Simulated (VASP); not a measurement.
InSb:

```
In Sb
1.0
     0.00000    3.31876    3.31876
     3.31876    0.00000    3.31876
     3.31876    3.31876    0.00000
In Sb
1 1
Direct
  0.00000 0.00000 0.00000
  0.25000 0.25000 0.25000
```

```yaml
Program: VASP 6.6.1
Task: relaxation of cell and atoms
Functional: PBEsol
Potentials_or_basis: VASP PAW PBE potentials, release 64 (In_d, Sb)
Cutoff: 600 eV
k_mesh: 6 × 6 × 6
Occupations: fermi-dirac, width 0.02 eV
Spin: no spin polarisation
```

At the start: pressure -1.9 GPa; volume 36.55 Å³/atom.

Where does the relaxation end?

Over 3 steps the energy falls by 11.7 meV/atom and the volume is 34.72 Å³/atom (-5.0 %); space group F-43m (No. 216, to 0.1 Å) before and after.

The path:
```csv
step,energy change (eV),largest force (eV/Å),pressure (GPa),volume (Å³)
1,0.0000,0.0000,-1.95,73.11
2,-0.0218,0.0000,0.60,68.51
3,-0.0234,0.0000,0.00,69.43
```

Final structure:
```xyz
2
Lattice="0.0000 3.2622 3.2622 3.2622 0.0000 3.2622 3.2622 3.2622 0.0000" Properties=species:S:1:pos:R:3 pbc="T T T"
In    0.0000    0.0000    0.0000
Sb    1.6311    1.6311    1.6311
```

Caveat: the PAW data sets were made with another functional, which shifts forces and pressure a little.

Time and hardware: the PBEsol cell relaxation behind this (2 atoms in its input) took 31 s of wall time on one MPI rank of Intel Xeon 6975P-C (Granite Rapids). The command was `mpirun -np 1 vasp_std > vasp.out`. The host was shared with other jobs.
